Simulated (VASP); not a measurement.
Set up this calculation in VASP 6.6.1, as the native input.

```
Task                   : single point
Functional             : PBE
Potentials or basis    : VASP PAW PBE potentials, release 64 (Bi_d, O)
Cutoff                 : 600 eV
k mesh                 : 8 × 8 × 8
Occupations            : fermi-dirac, width 0.05 eV
Spin                   : no spin polarisation
Dipole correction      : no
Further INCAR settings : ALGO = Normal; EDIFF = 1e-06; NBANDS = 18
```

The structure of BiO lies in POSCAR:

```
BiO
1.0
    1.9977996811      1.1534301837      3.1482783234
   -1.9977996811      1.1534301837      3.1482783234
    0.0000000000     -2.3068603674      3.1482783234
Bi O
1 1
Direct
    0.0086577413      0.0086577413      0.0086577413
    0.2663422587      0.2663422587      0.2663422587
```

One way to write it, as run:

INCAR

```
SYSTEM = BiO
ALGO     = Normal         ! electronic algorithm
EDIFF    = 1E-6           ! SCF threshold, eV
ENCUT    = 600            ! plane-wave cutoff, eV
GGA      = PE             ! functional
GGA_COMPAT= .FALSE.      
ISIF     = 2              ! what is computed and relaxed
ISMEAR   = -1             ! smearing method
LASPH    = .TRUE.         ! aspherical terms in the spheres
LCHARG   = .FALSE.        ! write CHGCAR
LREAL    = .FALSE.        ! projectors in reciprocal space
LWAVE    = .FALSE.        ! write WAVECAR
NBANDS   = 18             ! bands
NELM     = 120            ! most SCF steps
PREC     = Accurate       ! precision mode
SIGMA    = 0.05           ! smearing width, eV
```

KPOINTS

```
k-points
0
G
  8 8 8
  0 0 0
```

Potentials or basis: VASP PAW PBE potentials, release 64 (Bi_d, O).

Launch:

```bash
$ cat potpaw_PBE.64/Bi_d/POTCAR potpaw_PBE.64/O/POTCAR > POTCAR
$ mpirun -np 1 vasp_std > vasp.out
```

Results of the run:

The pressure is 0.0 GPa.

Caveat: an odd number of electrons without spin polarisation forces a metal; a magnetic or distorted state may lie lower.

Run time: 72 s on 1 thread of Intel Xeon 8259CL (shared host), peak memory 0.21 GiB.
